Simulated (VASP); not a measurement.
# Fe3Co (P-6m2) in VASP: single point with PBE

Aim: the single point of Fe3Co with PBE.

All numbers are computed with VASP 6.6.1; they aren't measurements. Logs are shortened: lines on timing, memory, paths and dates and some standing lists are left out, and cuts for length are marked.

### Step 1. The cell of the first run

Symmetry: P-6m2, No. 187, hexagonal system. Conventional cell: a = 2.472 Å, b = 2.472 Å, c = 8.402 Å, α = 90.00°, β = 90.00°, γ = 120.00°. Within 3.3 Å of Fe (site symmetry -6m2) lie 12 Fe at 2.47 to 2.54 Å. Fe (site symmetry 3m) has 9 Fe at 2.47 to 2.54 Å and 3 Co at 2.54 Å within 3.3 Å. Co (site symmetry -6m2) has 6 Co at 2.47 Å and 6 Fe at 2.54 Å within 3.3 Å.

### Step 2. Single point, PBE, collinear spin, ferrimagnetic start

File INCAR:

```
SYSTEM = Fe3Co
ALGO = Normal ; EDIFF = 1E-6
ENCUT = 600 ; GGA = PE
GGA_COMPAT = .FALSE. ; ISIF = 2
ISMEAR = 0 ; ISPIN = 2
LASPH = .TRUE. ; LCHARG = .FALSE.
LMAXMIX = 4 ; LORBIT = 11
LREAL = .FALSE. ; LWAVE = .FALSE.
MAGMOM = 4 -4 -4 -3 ; NBANDS = 28
NELM = 200 ; PREC = Accurate
SIGMA = 0.1
```

File KPOINTS:

```
k-points
0
G
  6 6 2
  0 0 0
```

File POSCAR:

```
Fe3Co
1.0
    2.4717456500      0.0000000000      0.0000000000
   -1.2358728300      2.1405945300      0.0000000000
    0.0000000000      0.0000000000      8.4016353700
Fe Co
3 1
Direct
    0.3333333300      0.6666666700      0.0000000000
    0.6666666700      0.3333333300      0.2500000000
    0.6666666700      0.3333333300      0.7500000000
    0.3333333300      0.6666666700      0.5000000000
```

Potentials or basis: VASP PAW PBE potentials, release 64 (Fe, Co).

On the command line:

```console
$ cat potpaw_PBE.64/Fe/POTCAR potpaw_PBE.64/Co/POTCAR > POTCAR
$ mpirun -np 1 vasp_std > vasp.out
```

OUTCAR:

```text
SYSTEM = Fe3Co
   EDIFF = 1E-6
   ENCUT = 600
   GGA = PE
   ISIF = 2
   ISMEAR = 0
   ISPIN = 2
   LASPH = .TRUE.
   LORBIT = 11
   LREAL = .FALSE.
   NELM = 200
   PREC = Accurate

 ion  position               nearest neighbor table
   1  0.333  0.667  0.000-   2 2.54   3 2.54   2 2.54   3 2.54   2 2.54   3 2.54
   2  0.667  0.333  0.250-   1 2.54   4 2.54   1 2.54   4 2.54   1 2.54   4 2.54
   3  0.667  0.333  0.750-   1 2.54   4 2.54   1 2.54   4 2.54   1 2.54   4 2.54
   4  0.333  0.667  0.500-   2 2.54   3 2.54   2 2.54   3 2.54   2 2.54   3 2.54

  LATTYP: Found a hexagonal cell.
 ALAT       =     2.4717456500
 C/A-ratio  =     3.3990695483

  Lattice vectors:

 A1 = (   2.4717456500,   0.0000000000,   0.0000000000)
 A2 = (  -1.2358728300,   2.1405945300,   0.0000000000)
 A3 = (   0.0000000000,   0.0000000000,   8.4016353700)

Analysis of symmetry for initial positions (statically):
=====================================================================
 Subroutine PRICEL returns:
 Original cell was already a primitive cell.

 Routine SETGRP: Setting up the symmetry group for a
 hexagonal supercell.

 Subroutine GETGRP returns: Found 12 space group operations
 (whereof 12 operations were pure point group operations)
 out of a pool of 24 trial point group operations.

The static configuration has the point symmetry D_3h.

Analysis of symmetry for dynamics (positions and initial velocities):
=====================================================================
 Subroutine PRICEL returns:
 Original cell was already a primitive cell.

 Routine SETGRP: Setting up the symmetry group for a
 hexagonal supercell.

 Subroutine GETGRP returns: Found 12 space group operations
 (whereof 12 operations were pure point group operations)
 out of a pool of 24 trial point group operations.

The dynamic configuration has the point symmetry D_3h.

Analysis of structural, dynamic, and magnetic symmetry:
=====================================================================
 Subroutine PRICEL returns:
 Original cell was already a primitive cell.

 Routine SETGRP: Setting up the symmetry group for a
 hexagonal supercell.

 Subroutine GETGRP returns: Found 12 space group operations
 (whereof 12 operations were pure point group operations)
 out of a pool of 24 trial point group operations.

The overall configuration has the point symmetry D_3h.

 Subroutine INISYM returns: Found 12 space group operations
 (whereof 12 operations are pure point group operations),
 and found     1 'primitive' translations

----------------------------------------------------------------------------------------

                                     Primitive cell

  volume of cell :      44.4531

  direct lattice vectors                    reciprocal lattice vectors
     2.471745650  0.000000000  0.000000000     0.404572372  0.233579968  0.000000000
    -1.235872830  2.140594530  0.000000000     0.000000000  0.467159934  0.000000000
     0.000000000  0.000000000  8.401635370     0.000000000  0.000000000  0.119024447

  length of vectors
     2.471745650  2.471745657  8.401635370     0.467159936  0.467159934  0.119024447

  position of ions in fractional coordinates (direct lattice)
     0.333333330  0.666666670  0.000000000
     0.666666670  0.333333330  0.250000000
     0.666666670  0.333333330  0.750000000
     0.333333330  0.666666670  0.500000000

  ion indices of the primitive-cell ions
   primitive index   ion index
                 1           1
                 2           2
                 3           3
                 4           4

----------------------------------------------------------------------------------------

 KPOINTS: k-points

Automatic generation of k-mesh.
 Grid dimensions read from file:
 generate k-points for:    6    6    2

 Generating k-lattice:

  Cartesian coordinates                     Fractional coordinates (reciprocal lattice)
     0.067428729  0.038929995  0.000000000     0.166666667  0.000000000  0.000000000
     0.000000000  0.077859989  0.000000000     0.000000000  0.166666667  0.000000000
     0.000000000  0.000000000  0.059512223     0.000000000  0.000000000  0.500000000

  Length of vectors
     0.077859989  0.077859989  0.059512223

  Shift w.r.t. Gamma in fractional coordinates (k-lattice)
     0.000000000  0.000000000  0.000000000

 Subroutine IBZKPT returns following result:
 ===========================================

 Found     14 irreducible k-points:

 Following reciprocal coordinates:
            Coordinates               Weight
  0.000000  0.000000  0.000000      1.000000
  0.166667  0.000000  0.000000      6.000000
  0.333333 -0.000000  0.000000      6.000000
  0.500000  0.000000  0.000000      3.000000
  0.166667  0.166667  0.000000      6.000000
  0.333333  0.166667  0.000000     12.000000
  0.333333  0.333333  0.000000      2.000000
  0.000000  0.000000  0.500000      1.000000
  0.166667  0.000000  0.500000      6.000000
  0.333333 -0.000000  0.500000      6.000000
  0.500000  0.000000  0.500000      3.000000
  0.166667  0.166667  0.500000      6.000000
  0.333333  0.166667  0.500000     12.000000
  0.333333  0.333333  0.500000      2.000000
   k-points           NKPTS =     14   k-points in BZ     NKDIM =     14   number of bands    NBANDS=     28
   number of dos      NEDOS =    301   number of ions     NIONS =      4
   total plane-waves  NPLWV =  28000
   dimension x,y,z NGX =    20 NGY =   20 NGZ =   70
   dimension x,y,z NGXF=    40 NGYF=   40 NGZF=  140
   ions per type =               3   1
   NGX,Y,Z   is equivalent  to a cutoff of  13.45, 13.45, 13.85 a.u.
   NGXF,Y,Z  is equivalent  to a cutoff of  26.90, 26.90, 27.70 a.u.
 SYSTEM =  Fe3Co
   PREC   = accura    normal or accurate (medium, high low for compatibility)
   ISTART =      0    job   : 0-new  1-cont  2-samecut
   ICHARG =      2    charge: 1-file 2-atom 10-const
   ISPIN  =      2    spin polarized calculation?
   LNONCOLLINEAR =      F non collinear calculations
   LSORBIT =      F    spin-orbit coupling
   LASPH  =      T    aspherical Exc in radial PAW
   ENCUT  =  600.0 eV  44.10 Ry    6.64 a.u.   4.94  4.94 16.78*2*pi/ulx,y,z
   NELM   =    200;   NELMIN=  2; NELMDL= -5     # of ELM steps
   EDIFF  = 0.1E-05   stopping-criterion for ELM
   LREAL  =      F    real-space projection
   EDIFFG = 0.1E-04   stopping-criterion for IOM
   NSW    =      0    number of steps for IOM
   IBRION =     -1    ionic relax: 0-MD 1-quasi-New 2-CG
   NFREE  =      0    steps in history (QN), initial steepest desc. (CG)
   ISIF   =      2    stress and relaxation
   ISYM   =      2    0-nonsym 1-usesym 2-fastsym
   POTIM  = 0.5000    time-step for ionic-motion
   TEBEG  =    0.0;   TEEND  =   0.0 temperature during run
   PSTRESS=    0.0 pullay stress
   NELECT =      33.0000    total number of electrons
   NUPDOWN=      -1.0000    fix difference up-down
   EMIN   =  10.00;   EMAX   =-10.00  energy-range for DOS
   EFERMI =   0.00;   METHOD = LEGACY
   ISMEAR =     0;   SIGMA  =   0.10  broadening in eV -4-tet -1-fermi 0-gaus
   EFERMI_NEDOS =   21; number of points for ismear=-14 and -15
   IALGO  =     38    algorithm
   IMIX   =      4    mixing-type and parameters
     AMIX     =   0.40;   BMIX     =  1.00
     AMIX_MAG =   1.60;   BMIX_MAG =  1.00
  volume/ion in A,a.u.               =      11.11        75.00
  Fermi-wavevector in a.u.,A,eV,Ry     =   1.482332  2.801201 29.896191  2.197308
  Thomas-Fermi vector in A             =   2.596131
   LORBIT       =     11    0 simple, 1 ext, 2 COOP (PROOUT), +10 PAW based schemes
   GGA     = PE    functional components
   LHFCALC =     F    Hartree Fock is set to
   AEXX    =    0.0000 exact exchange contribution
   IVDW    =     0    specifies the selected vdW correction
   LEPSILON=     F    determine dielectric tensor
   LRPA    =     F    only Hartree local field effects (RPA)
 spin polarized calculation
 Gauss-broadening in eV      SIGMA  =   0.10
  energy-cutoff  :      600.00
  volume of cell :       44.45
 maximum number of plane-waves:      1524
 NGX is ok and might be reduce to    20
   NGX =  9   NGY =  9   NGZ = 33

 number of electron      32.9999996 magnetization      -2.8125696

 Free energy of the ion-electron system (eV)
  ---------------------------------------------------
  ext. energy  EPLUGINS =         0.00000000
  ---------------------------------------------------
  free energy    TOTEN  =       -31.31940269 eV

  energy without entropy =      -31.30430908  energy(sigma->0) =      -31.31185588

 E-fermi :   7.0721     XC(G=0): -13.2589

 val. band max:        7.0205660219   @ k =   0.3333   0.1667   0.0000
 cond. band min:       7.0941184618   @ k =   0.3333   0.3333   0.0000
 fundamental gap:      0.0735524398
 Fermi energy:         7.0720769442

 spin component 1

 k-point     1 :       0.0000    0.0000    0.0000
  band No.  band energies     occupation
      1      -1.5323      1.00000
      2       0.4092      1.00000
      3       0.7754      1.00000
      4       2.5183      1.00000
      5       4.6145      1.00000
      6       4.7347      1.00000
[... 20 lines left out ...]
     27      21.4583      0.00000
[... 380 lines left out ...]
      5       4.0499      1.00000
      6       4.5652      1.00000
[... 20 lines left out ...]
     27      17.7096      0.00000
     28      17.7706      0.00000
 Fermi energy:         7.0720769442

 spin component 2

 k-point     1 :       0.0000    0.0000    0.0000
  band No.  band energies     occupation
      1      -1.5549      1.00000
      2       0.5178      1.00000
      3       0.5581      1.00000
      4       2.2549      1.00000
      5       4.3724      1.00000
      6       4.4199      1.00000
[... 20 lines left out ...]
     27      21.1656      0.00000
[... 381 lines left out ...]
      6       3.7370      1.00000
[... 20 lines left out ...]
     27      17.3344      0.00000
     28      17.6120      0.00000

------------------------ aborting loop because EDIFF is reached ----------------------------------------

  FORCE on cell =-STRESS in cart. coord.  units (eV):
  Direction    XX          YY          ZZ          XY          YZ          ZX
  --------------------------------------------------------------------------------------
  -------------------------------------------------------------------------------------
  Total        0.0271429      0.0271429     -3.3130539     -0.0000000      0.0000000      0.0000000
  in kB        0.9782825      0.9782825   -119.4090016     -0.0000000      0.0000000      0.0000000
  external PRESSURE =     -39.1508122 kB  Pullay stress =       0.0000000 kB

 VOLUME and BASIS-vectors are now :
 -----------------------------------------------------------------------------
  energy-cutoff  :      600.00
  volume of cell :       44.45
      direct lattice vectors                 reciprocal lattice vectors
     2.471745650  0.000000000  0.000000000     0.404572372  0.233579968  0.000000000
    -1.235872830  2.140594530  0.000000000     0.000000000  0.467159934  0.000000000
     0.000000000  0.000000000  8.401635370     0.000000000  0.000000000  0.119024447

 POSITION                                       TOTAL-FORCE (eV/Angst)
 -----------------------------------------------------------------------------------
     -0.00000      1.42706      0.00000         0.000000      0.000000      0.000000
      1.23587      0.71353      2.10041        -0.000000     -0.000000     -0.050299
      1.23587      0.71353      6.30123        -0.000000     -0.000000      0.050299
     -0.00000      1.42706      4.20082        -0.000000     -0.000000      0.000000
 -----------------------------------------------------------------------------------
    total drift:                               -0.000001      0.000000      0.000000

  FREE ENERGIE OF THE ION-ELECTRON SYSTEM (eV)
  ---------------------------------------------------
  free  energy   TOTEN  =       -31.3194026861 eV

  energy  without entropy=      -31.3043090827  energy(sigma->0) =      -31.31185588

 total charge

# of ion       s       p       d       tot
------------------------------------------
    1        0.505   0.564   6.230   7.299
    2        0.498   0.551   6.252   7.301
    3        0.498   0.551   6.252   7.301
    4        0.488   0.514   7.266   8.268
--------------------------------------------------
tot          1.990   2.180  26.000  30.170

 magnetization (x)

# of ion       s       p       d       tot
------------------------------------------
    1        0.011   0.021   2.003   2.035
    2        0.001   0.007  -1.716  -1.708
    3        0.001   0.007  -1.716  -1.708
    4        0.010   0.039  -1.492  -1.442
--------------------------------------------------
tot          0.023   0.074  -2.921  -2.824
```

Run time: 41 s. Hardware: 1 thread of Intel Xeon (Emerald Rapids), shared host; peak memory 0.21 GiB.

What came out:

```
Free energy                                           : -31.3194 eV
Pressure                                              : -3.9 GPa
Largest force                                         : 0.050 eV/Å
Net moment                                            : -2.81 μB per cell
Site moments                                          : Fe +2.04, -1.71 (each value once); Co -1.44 μB
Valence electrons inside the program's atomic spheres : Fe 7.30; Co 8.27
```

Forces in eV/Å, atoms in the order of the input:
```
Fe   0.000  0.000  0.000
Fe   0.000  0.000 -0.050
Fe   0.000  0.000  0.050
Co   0.000  0.000  0.000
```

Caveat: the k points lie up to 0.49 Å⁻¹ apart.
